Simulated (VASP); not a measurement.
## Hg: relaxation of cell and atoms with PBEsol

Hg:

```xyz
2
Lattice="0.0000 3.1464 3.1464 3.1464 0.0000 3.1464 3.1464 3.1464 0.0000" Properties=species:S:1:pos:R:3 pbc="T T T"
Hg    0.7866    0.7866    0.7866
Hg    5.5062    5.5062    5.5062
```

```
Program                : VASP 6.6.1
Task                   : relaxation of cell and atoms
Functional             : PBEsol
Potentials or basis    : VASP PAW PBE potentials, release 64 (Hg)
Cutoff                 : 500 eV
k mesh                 : 9 × 9 × 9
Occupations            : fermi-dirac, width 0.1 eV
Spin                   : no spin polarisation
Dipole correction      : no
Further INCAR settings : ALGO = Normal; EDIFF = 1e-07; IBRION = 2; EDIFFG = -0.01; NSW = 80; ISIF = 3
```

```yaml
Relaxed_volume: 37.01 Å³/atom
Relaxed_cell: a = 4.713 Å, b = 4.713 Å, c = 4.713 Å, α = 60.00°, β = 60.00°, γ = 60.00°
Space_group_after_relaxing_to_0.1_Å: Fd-3m (No. 227)
Energy_gained_by_relaxing: 71.0 meV/atom
Ionic_steps: 4
Pressure_after_relaxing: 0.0 GPa
Band_gap_on_the_k_mesh: zero (bands 12 and 13 overlap by 3.05 eV)
```

The path:
```tsv
step	energy change (eV)	largest force (eV/Å)	pressure (GPa)	volume (Å³)
1	0.0000	0.0000	4.86	62.30
2	-0.1356	0.0000	0.74	71.20
3	-0.1414	0.0000	0.21	73.18
4	-0.1419	0.0000	0.01	74.03
```

Final structure:
```
Hg
1.0
     0.00000    3.33265    3.33265
     3.33265    0.00000    3.33265
     3.33265    3.33265    0.00000
Hg
2
Direct
  0.12500 0.12500 0.12500
  0.87500 0.87500 0.87500
```

Levels at points of the mesh, in eV from the Fermi level:
| k point | band 9 | band 10 | band 11 | band 12 | band 13 | band 14 | band 15 | band 16 |
| --- | --- | --- | --- | --- | --- | --- | --- | --- |
| (0.00, 0.00, 0.00) | -6.53 | -6.20 | -6.20 | 2.82 | 4.81 | 4.81 | 4.81 | 6.16 |

Wall time 64 s on 1 thread of Intel Xeon 8481C (shared host), peak memory 0.2 GiB.

Caveat: the volume moved by over 15 % at a fixed basis, so the end points are rough; the PAW data sets were made with another functional, which shifts forces and pressure a little; spin-orbit coupling is left out, which moves the levels of the heavy elements.
